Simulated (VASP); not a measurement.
A run of VASP 6.6.1 is set up as follows.

Contents of INCAR:

```
ALGO = Normal
EDIFF = 1E-6
ENCUT = 520
GGA = PE
ISIF = 2
ISMEAR = 0
IVDW = 12
LASPH = T
LCHARG = T
LELF = T
LREAL = F
LVHAR = T
LWAVE = F
NBANDS = 20
NELM = 100
PREC = Accurate
SIGMA = 0.05
```

Contents of KPOINTS:

```
k-points
0
Gamma
  9 9 4
```

Contents of POSCAR:

```
WSe2
1.0
    2.8637019808      0.0000000000      0.0000000000
   -1.4318509904      3.3319440851      0.0000000000
    0.0000000000      0.0000000000      6.6784566964
W Se
1 2
Direct
    0.0000000000      0.0000000000      0.0000000000
    0.3333333333      0.6666666667      0.2405528385
    0.3333333333      0.6666666667      0.7594471615
```

Potentials or basis: VASP PAW PBE potentials, release 64 (W_sv, Se).

Command:

```bash
$ cat potpaw_PBE.64/W_sv/POTCAR potpaw_PBE.64/Se/POTCAR > POTCAR
$ mpirun -np 1 vasp_std > vasp.out
```

Question: What does it give for the pressure?

Answer: 11.5 GPa.

Question: What does it give for the band gap on the k mesh?

Answer: 0.34 eV (least direct gap 0.96 eV).

Question: Estimate the largest force.

Answer: 1.755 eV/Å.

Question: Estimate the dispersion energy per atom.

Answer: -0.442 eV.

Stress tensor (GPa, compression positive):
```
 37.57   0.00   0.00
  0.00 -12.71   0.00
  0.00   0.00   9.73
```

Caveat: the cell differs from its parent crystal (strain +e along x and -e along y -0.1500, strain +e along z and -e/2 along x and y -0.0467); the stress differs along the axes, from -13 to 38 GPa; spin-orbit coupling is left out, which moves the levels of the heavy elements; forces of over 1 eV/Å act on the atoms, so gaps and moduli don't describe the material at rest. A k mesh can miss the band edges.

Time and hardware: the PBE+D3(BJ) single point behind this (3 atoms in its input) took 69 s (wall time) on one MPI rank of AMD EPYC 7R13 (Zen 3). The host was shared with other jobs.
